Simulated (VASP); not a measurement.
# SnSe2 (P-3m1) in VASP: settings compared

Aim: see how the results for SnSe2 move with the level of theory and the settings. Levels: r2SCAN, r2SCAN+D3(BJ). Tasks: single point.

All numbers are computed with VASP 6.6.1; they aren't measurements. Logs are shortened: lines on timing, memory, paths and dates and some standing lists are left out, and cuts for length are marked.

**1. The cell of the first run**

Symmetry: P-3m1, No. 164, trigonal system. The conventional cell has a = 3.839 Å, b = 3.839 Å, c = 6.564 Å, α = 90.00°, β = 90.00°, γ = 120.00°. Sn (site symmetry -3m) has 6 Se at 2.72 Å within 3.6 Å. Within 3.6 Å of Se (site symmetry 3m) lie 3 Sn at 2.72 Å.

**2. Single point, r2SCAN**

POSCAR

```
SnSe2
1.0
    3.8390104175      0.0000000000      0.0000000000
   -1.9195052087      3.3246805470      0.0000000000
    0.0000000000      0.0000000000      6.5641545587
Sn Se
1 2
Direct
    0.0000000000      0.0000000000      0.0000000000
    0.3333333333      0.6666666667      0.2399667426
    0.6666666667      0.3333333333      0.7600332574
```

INCAR.step1

```
ALGO     = Normal         # electronic algorithm
EDIFF    = 1E-4           # SCF threshold, eV
ENCUT    = 520            # plane-wave cutoff, eV
GGA      = PE             # functional
ISMEAR   = 0              # smearing method
LASPH    = T              # aspherical terms in the spheres
LCHARG   = F              # write CHGCAR
LREAL    = F              # projectors in reciprocal space
LWAVE    = T              # write WAVECAR
NBANDS   = 20             # bands
NELM     = 100            # most SCF steps
PREC     = Accurate       # precision mode
SIGMA    = 0.02           # smearing width, eV
```

INCAR.step2

```
ALGO     = Normal         # electronic algorithm
EDIFF    = 1E-6           # SCF threshold, eV
ENCUT    = 520            # plane-wave cutoff, eV
ISIF     = 2              # what is computed and relaxed
ISMEAR   = 0              # smearing method
ISTART   = 1            
LASPH    = T              # aspherical terms in the spheres
LCHARG   = F              # write CHGCAR
LMIXTAU  = T            
LREAL    = F              # projectors in reciprocal space
LWAVE    = F              # write WAVECAR
METAGGA  = R2SCAN         # meta-GGA
NBANDS   = 20             # bands
NELM     = 100            # most SCF steps
PREC     = Accurate       # precision mode
SIGMA    = 0.02           # smearing width, eV
```

KPOINTS

```
k-points
0
Gamma
  12 12 4
```

Potentials or basis: VASP PAW PBE potentials, release 64 (Sn_d, Se).

The run is started by

```
$ cat potpaw_PBE.64/Sn_d/POTCAR potpaw_PBE.64/Se/POTCAR > POTCAR
$ cp INCAR.step1 INCAR
$ mpirun -np 1 vasp_std > vasp.out
$ cp INCAR.step2 INCAR
$ mpirun -np 1 vasp_std > vasp.out
```

OUTCAR:

```text
EDIFF = 1E-6
   ENCUT = 520
   ISIF = 2
   ISMEAR = 0
   ISTART = 1
   LASPH = T
   LREAL = F
   METAGGA = R2SCAN
   NELM = 100
   PREC = Accurate

 ion  position               nearest neighbor table
   1  0.000  0.000  0.000-   2 2.72   3 2.72   3 2.72   2 2.72   3 2.72   2 2.72
   2  0.333  0.667  0.240-   1 2.72   1 2.72   1 2.72
   3  0.667  0.333  0.760-   1 2.72   1 2.72   1 2.72

  LATTYP: Found a hexagonal cell.
 ALAT       =     3.8390104175
 C/A-ratio  =     1.7098558860

  Lattice vectors:

 A1 = (   3.8390104175,   0.0000000000,   0.0000000000)
 A2 = (  -1.9195052087,   3.3246805470,   0.0000000000)
 A3 = (   0.0000000000,   0.0000000000,   6.5641545587)

Analysis of symmetry for initial positions (statically):
=====================================================================
 Subroutine PRICEL returns:
 Original cell was already a primitive cell.

 Routine SETGRP: Setting up the symmetry group for a
 hexagonal supercell.

 Subroutine GETGRP returns: Found 12 space group operations
 (whereof 12 operations were pure point group operations)
 out of a pool of 24 trial point group operations.

The static configuration has the point symmetry D_3d.

Analysis of symmetry for dynamics (positions and initial velocities):
=====================================================================
 Subroutine PRICEL returns:
 Original cell was already a primitive cell.

 Routine SETGRP: Setting up the symmetry group for a
 hexagonal supercell.

 Subroutine GETGRP returns: Found 12 space group operations
 (whereof 12 operations were pure point group operations)
 out of a pool of 24 trial point group operations.

The dynamic configuration has the point symmetry D_3d.

 Subroutine INISYM returns: Found 12 space group operations
 (whereof 12 operations are pure point group operations),
 and found     1 'primitive' translations

----------------------------------------------------------------------------------------

                                     Primitive cell

  volume of cell :      83.7815

  direct lattice vectors                    reciprocal lattice vectors
     3.839010417  0.000000000  0.000000000     0.260483794  0.150390389  0.000000000
    -1.919505209  3.324680547  0.000000000     0.000000000  0.300780778  0.000000000
     0.000000000  0.000000000  6.564154559     0.000000000  0.000000000  0.152342543

  length of vectors
     3.839010417  3.839010418  6.564154559     0.300780778  0.300780778  0.152342543

  position of ions in fractional coordinates (direct lattice)
     0.000000000  0.000000000  0.000000000
     0.333333333  0.666666667  0.239966743
     0.666666667  0.333333333  0.760033257

  ion indices of the primitive-cell ions
   primitive index   ion index
                 1           1
                 2           2
                 3           3

----------------------------------------------------------------------------------------

 KPOINTS: k-points

Automatic generation of k-mesh.
 Grid dimensions read from file:
 generate k-points for:   12   12    4

 Generating k-lattice:

  Cartesian coordinates                     Fractional coordinates (reciprocal lattice)
     0.021706983  0.012532532  0.000000000     0.083333333  0.000000000  0.000000000
     0.000000000  0.025065065  0.000000000     0.000000000  0.083333333  0.000000000
     0.000000000  0.000000000  0.038085636     0.000000000  0.000000000  0.250000000

  Length of vectors
     0.025065065  0.025065065  0.038085636

  Shift w.r.t. Gamma in fractional coordinates (k-lattice)
     0.000000000  0.000000000  0.000000000

 Subroutine IBZKPT returns following result:
 ===========================================

 Found     69 irreducible k-points:

 Following reciprocal coordinates:
            Coordinates               Weight
  0.000000  0.000000  0.000000      1.000000
  0.083333  0.000000  0.000000      6.000000
  0.166667  0.000000  0.000000      6.000000
  0.250000  0.000000  0.000000      6.000000
  0.333333  0.000000  0.000000      6.000000
  0.416667  0.000000  0.000000      6.000000
[... 16 lines left out ...]
  0.166667  0.000000  0.250000      6.000000
  0.000000  0.166667  0.250000      6.000000
 [... further k-points ...]
   k-points           NKPTS =     69   k-points in BZ     NKDIM =     69   number of bands    NBANDS=     20
   number of dos      NEDOS =    301   number of ions     NIONS =      3
   total plane-waves  NPLWV =  45000
   dimension x,y,z NGX =    30 NGY =   30 NGZ =   50
   dimension x,y,z NGXF=    60 NGYF=   60 NGZF=  100
   ions per type =               1   2
   NGX,Y,Z   is equivalent  to a cutoff of  12.99, 12.99, 12.66 a.u.
   NGXF,Y,Z  is equivalent  to a cutoff of  25.98, 25.98, 25.33 a.u.
 SYSTEM =  unknown system
   PREC   = accura    normal or accurate (medium, high low for compatibility)
   ISTART =      1    job   : 0-new  1-cont  2-samecut
   ICHARG =      0    charge: 1-file 2-atom 10-const
   ISPIN  =      1    spin polarized calculation?
   LNONCOLLINEAR =      F non collinear calculations
   LSORBIT =      F    spin-orbit coupling
   LASPH  =      T    aspherical Exc in radial PAW
   ENCUT  =  520.0 eV  38.22 Ry    6.18 a.u.   7.14  7.14 12.20*2*pi/ulx,y,z
   NELM   =    100;   NELMIN=  2; NELMDL=  0     # of ELM steps
   EDIFF  = 0.1E-05   stopping-criterion for ELM
   LREAL  =      F    real-space projection
   EDIFFG = 0.1E-04   stopping-criterion for IOM
   NSW    =      0    number of steps for IOM
   IBRION =     -1    ionic relax: 0-MD 1-quasi-New 2-CG
   NFREE  =      0    steps in history (QN), initial steepest desc. (CG)
   ISIF   =      2    stress and relaxation
   ISYM   =      2    0-nonsym 1-usesym 2-fastsym
   POTIM  = 0.5000    time-step for ionic-motion
   TEBEG  =    0.0;   TEEND  =   0.0 temperature during run
   PSTRESS=    0.0 pullay stress
   NELECT =      26.0000    total number of electrons
   NUPDOWN=      -1.0000    fix difference up-down
   EMIN   =  10.00;   EMAX   =-10.00  energy-range for DOS
   EFERMI =   0.00;   METHOD = LEGACY
   ISMEAR =     0;   SIGMA  =   0.02  broadening in eV -4-tet -1-fermi 0-gaus
   EFERMI_NEDOS =   21; number of points for ismear=-14 and -15
   IALGO  =     38    algorithm
   IMIX   =      4    mixing-type and parameters
     AMIX     =   0.40;   BMIX     =  1.00
     AMIX_MAG =   1.60;   BMIX_MAG =  1.00
  volume/ion in A,a.u.               =      27.93       188.46
  Fermi-wavevector in a.u.,A,eV,Ry     =   1.108366  2.094508 16.714426  1.228476
  Thomas-Fermi vector in A             =   2.244892
   LORBIT       =      0    0 simple, 1 ext, 2 COOP (PROOUT), +10 PAW based schemes
   METAGGA = R2SCAN    functional components
   LHFCALC =     F    Hartree Fock is set to
   AEXX    =    0.0000 exact exchange contribution
   IVDW    =     0    specifies the selected vdW correction
   LEPSILON=     F    determine dielectric tensor
   LRPA    =     F    only Hartree local field effects (RPA)
 non-spin polarized calculation
 Gauss-broadening in eV      SIGMA  =   0.02
  energy-cutoff  :      520.00
  volume of cell :       83.78
 maximum number of plane-waves:      2275
 NGX is ok and might be reduce to    30

 number of electron      25.9999989 magnetization

 Free energy of the ion-electron system (eV)
  ---------------------------------------------------
  ext. energy  EPLUGINS =         0.00000000
  ---------------------------------------------------
  free energy    TOTEN  =       -54.63916691 eV

  energy without entropy =      -54.63916691  energy(sigma->0) =      -54.63916691

 E-fermi :   3.0765     XC(G=0):  -9.5530

 val. band max:        2.9607093947   @ k =   0.1667   0.0000   0.0000
 cond. band min:       3.9966827851   @ k =   0.5000   0.0000   0.5000
 fundamental gap:      1.0359733903
 Fermi energy:         3.0765101241

 k-point     1 :       0.0000    0.0000    0.0000
  band No.  band energies     occupation
      1     -18.8294      2.00000
      2     -18.8294      2.00000
      3     -18.7743      2.00000
      4     -18.7673      2.00000
      5     -18.7673      2.00000
      6     -11.1075      2.00000
[... 12 lines left out ...]
     19      12.5260      0.00000
     20      12.5260      0.00000

 k-point     2 :       0.0833    0.0000    0.0000
  band No.  band energies     occupation
      1     -18.8328      2.00000
      2     -18.8271      2.00000
      3     -18.7725      2.00000
      4     -18.7687      2.00000
      5     -18.7668      2.00000
      6     -11.0385      2.00000
[... 12 lines left out ...]
     19      11.8413      0.00000
     20      12.6447      0.00000

 k-point     3 :       0.1667    0.0000    0.0000
  band No.  band energies     occupation
      1     -18.8425      2.00000
      2     -18.8216      2.00000
      3     -18.7735      2.00000
      4     -18.7660      2.00000
      5     -18.7648      2.00000
      6     -10.8364      2.00000
[... 12 lines left out ...]
     19      11.9648      0.00000
     20      12.6014      0.00000

 k-point     4 :       0.2500    0.0000    0.0000
  band No.  band energies     occupation
      1     -18.8568      2.00000
      2     -18.8155      2.00000
      3     -18.7784      2.00000
      4     -18.7605      2.00000
      5     -18.7579      2.00000
      6     -10.5181      2.00000
[... 12 lines left out ...]
     19      12.0002      0.00000
     20      12.6682      0.00000

 k-point     5 :       0.3333    0.0000    0.0000
  band No.  band energies     occupation
      1     -18.8717      2.00000
      2     -18.8115      2.00000
      3     -18.7831      2.00000
      4     -18.7542      2.00000
      5     -18.7495      2.00000
      6     -10.1218      2.00000
[... 12 lines left out ...]
     19      12.4629      0.00000
     20      12.9859      0.00000

 k-point     6 :       0.4167    0.0000    0.0000
  band No.  band energies     occupation
      1     -18.8827      2.00000
      2     -18.8096      2.00000
      3     -18.7863      2.00000
      4     -18.7484      2.00000
      5     -18.7433      2.00000
      6      -9.7273      2.00000
[... 12 lines left out ...]
     19      12.8169      0.00000
     20      13.6705      0.00000

 k-point     7 :       0.5000    0.0000    0.0000
  band No.  band energies     occupation
      1     -18.8868      2.00000
      2     -18.8091      2.00000
      3     -18.7874      2.00000
      4     -18.7461      2.00000
      5     -18.7411      2.00000
      6      -9.5226      2.00000
[... 12 lines left out ...]
     19      13.1388      0.00000
     20      13.6867      0.00000
[... 277 lines left out ...]
 k-point    20 :       0.0000    0.0000    0.2500
  band No.  band energies     occupation
      1     -18.8294      2.00000
      2     -18.8294      2.00000
      3     -18.7742      2.00000
      4     -18.7673      2.00000
      5     -18.7673      2.00000
      6     -11.0617      2.00000
[... 12 lines left out ...]
     19      12.3340      0.00000
     20      12.3455      0.00000

 k-point    21 :       0.0833    0.0000    0.2500
  band No.  band energies     occupation
      1     -18.8328      2.00000
      2     -18.8271      2.00000
      3     -18.7725      2.00000
      4     -18.7687      2.00000
      5     -18.7668      2.00000
      6     -10.9930      2.00000
[... 12 lines left out ...]
     19      11.7327      0.00000
     20      12.5742      0.00000

 k-point    22 :       0.0000    0.0833    0.2500
  band No.  band energies     occupation
      1     -18.8327      2.00000
      2     -18.8271      2.00000
      3     -18.7725      2.00000
      4     -18.7687      2.00000
      5     -18.7668      2.00000
      6     -10.9929      2.00000
[... 12 lines left out ...]
     19      11.8782      0.00000
     20      12.3950      0.00000

 k-point    23 :       0.1667    0.0000    0.2500
  band No.  band energies     occupation
      1     -18.8426      2.00000
      2     -18.8216      2.00000
      3     -18.7735      2.00000
      4     -18.7659      2.00000
      5     -18.7648      2.00000
      6     -10.7919      2.00000
[... 12 lines left out ...]
     19      11.8535      0.00000
     20      12.7534      0.00000

 k-point    24 :       0.0000    0.1667    0.2500
  band No.  band energies     occupation
      1     -18.8426      2.00000
      2     -18.8216      2.00000
      3     -18.7735      2.00000
      4     -18.7659      2.00000
      5     -18.7648      2.00000
      6     -10.7917      2.00000
[... 12 lines left out ...]
     19      11.7851      0.00000
     20      12.4273      0.00000

 [... further k-points ...]

------------------------ aborting loop because EDIFF is reached ----------------------------------------

  FORCE on cell =-STRESS in cart. coord.  units (eV):
  Direction    XX          YY          ZZ          XY          YZ          ZX
  --------------------------------------------------------------------------------------
  -------------------------------------------------------------------------------------
  Total        0.0308150      0.0308150     -0.0204459      0.0000000      0.0000000      0.0000000
  in kB        0.5892841      0.5892841     -0.3909934      0.0000000      0.0000000      0.0000000
  external PRESSURE =       0.2625249 kB  Pullay stress =       0.0000000 kB

 VOLUME and BASIS-vectors are now :
 -----------------------------------------------------------------------------
  energy-cutoff  :      520.00
  volume of cell :       83.78
      direct lattice vectors                 reciprocal lattice vectors
     3.839010417  0.000000000  0.000000000     0.260483794  0.150390389  0.000000000
    -1.919505209  3.324680547  0.000000000     0.000000000  0.300780778  0.000000000
     0.000000000  0.000000000  6.564154559     0.000000000  0.000000000  0.152342543

 POSITION                                       TOTAL-FORCE (eV/Angst)
 -----------------------------------------------------------------------------------
      0.00000      0.00000      0.00000         0.000000      0.000000      0.000000
     -0.00000      2.21645      1.57518        -0.000000      0.000000      0.008481
      1.91951      1.10823      4.98898         0.000000      0.000000     -0.008481
 -----------------------------------------------------------------------------------
    total drift:                                0.000000     -0.000000      0.000000

  FREE ENERGIE OF THE ION-ELECTRON SYSTEM (eV)
  ---------------------------------------------------
  free  energy   TOTEN  =       -54.6391669059 eV

  energy  without entropy=      -54.6391669059  energy(sigma->0) =      -54.63916691
```

Run time: 4.9 min. Hardware: 1 thread of Intel Xeon Platinum 8488C (Sapphire Rapids), shared host; peak memory 0.28 GiB.

What came out:

```yaml
Free_energy: -54.6392 eV
Pressure: 0.0 GPa
Largest_force: 0.008 eV/Å
Band_gap_on_the_k_mesh: 1.04 eV (least direct gap 1.46 eV)
```

Forces on the atoms (eV/Å):
```
Sn   0.000  0.000  0.000
Se   0.000  0.000  0.008
Se   0.000  0.000 -0.008
```

Caveat: the PAW data sets were made with another functional, which shifts forces and pressure a little; spin-orbit coupling is left out, which moves the levels of the heavy elements. A k mesh can miss the band edges.

**3. Single point, r2SCAN+D3(BJ)**

POSCAR is that of step 2.

INCAR.step1

```
SYSTEM = SnSe2
PREC     = Accurate       ! precision mode
ENCUT    = 520            ! plane-wave cutoff, eV
ISMEAR   = 0              ! smearing method
SIGMA    = 0.02           ! smearing width, eV
LREAL    = .False.        ! projectors in reciprocal space
LASPH    = .True.         ! aspherical terms in the spheres
NELM     = 80             ! most SCF steps
NBANDS   = 20             ! bands
GGA      = PE             ! functional
ALGO     = Normal         ! electronic algorithm
EDIFF    = 1E-4           ! SCF threshold, eV
LWAVE    = .True.         ! write WAVECAR
LCHARG   = .False.        ! write CHGCAR
```

INCAR.step2

```
SYSTEM = SnSe2
PREC     = Accurate       ! precision mode
ENCUT    = 520            ! plane-wave cutoff, eV
EDIFF    = 1E-7           ! SCF threshold, eV
ISMEAR   = 0              ! smearing method
SIGMA    = 0.02           ! smearing width, eV
LREAL    = .False.        ! projectors in reciprocal space
LASPH    = .True.         ! aspherical terms in the spheres
NELM     = 80             ! most SCF steps
ALGO     = Normal         ! electronic algorithm
ISIF     = 2              ! what is computed and relaxed
LWAVE    = .False.        ! write WAVECAR
LCHARG   = .False.        ! write CHGCAR
METAGGA  = R2SCAN         ! meta-GGA
LMIXTAU  = .True.       
IVDW     = 12             ! dispersion correction
VDW_S6   = 1.0          
VDW_S8   = 0.78981345   
VDW_A1   = 0.49484001   
VDW_A2   = 5.73083694   
NBANDS   = 20             ! bands
ISTART   = 1
```

KPOINTS

```
regular mesh
0
Gamma
  12 12 4
  0 0 0
```

Potentials or basis: VASP PAW PBE potentials, release 64 (Sn_d, Se).

The run is started by

```
$ cat potpaw_PBE.64/Sn_d/POTCAR potpaw_PBE.64/Se/POTCAR > POTCAR
$ cp INCAR.step1 INCAR
$ mpirun -np 1 vasp_std > vasp.out
$ cp INCAR.step2 INCAR
$ mpirun -np 1 vasp_std > vasp.out
```

Wall time 5.8 min (1 thread of Intel Xeon Platinum 8488C (Sapphire Rapids), shared host); peak memory 0.29 GiB.

It converged, with:

```
Free energy                : -55.1055 eV
Pressure                   : -0.9 GPa
Largest force              : 0.015 eV/Å
Band gap on the k mesh     : 1.04 eV (least direct gap 1.46 eV)
Dispersion energy per atom : -0.155 eV
```

Forces in eV/Å, atoms in the order of the input:
```
Sn   0.000  0.000  0.000
Se   0.000  0.000  0.015
Se   0.000  0.000 -0.015
```

Stress tensor (GPa, compression positive):
```
-0.85  0.00  0.00
 0.00 -0.85  0.00
 0.00  0.00 -0.96
```

Levels at points of the mesh, in eV from the valence-band top:
```
           k point  band 9  band 10  band 11  band 12  band 13  band 14  band 15  band 16  band 17  band 18
(0.00, 0.00, 0.00)   -0.52    -0.52    -0.29    -0.17    -0.17     1.53     3.63     5.08     5.08     8.32
(0.50, 0.00, 0.00)   -4.35    -2.62    -2.39    -0.92    -0.26     1.33     4.38     6.01     6.09     7.18
(0.00, 0.00, 0.50)   -1.78    -0.57    -0.57    -0.09    -0.09     2.65     3.57     4.93     4.93     8.95
(0.50, 0.00, 0.50)   -4.61    -2.30    -2.02    -0.68    -0.47     1.04     4.75     5.32     6.31     6.55
```

Caveat: the PAW data sets were made with another functional, which shifts forces and pressure a little; spin-orbit coupling is left out, which moves the levels of the heavy elements.
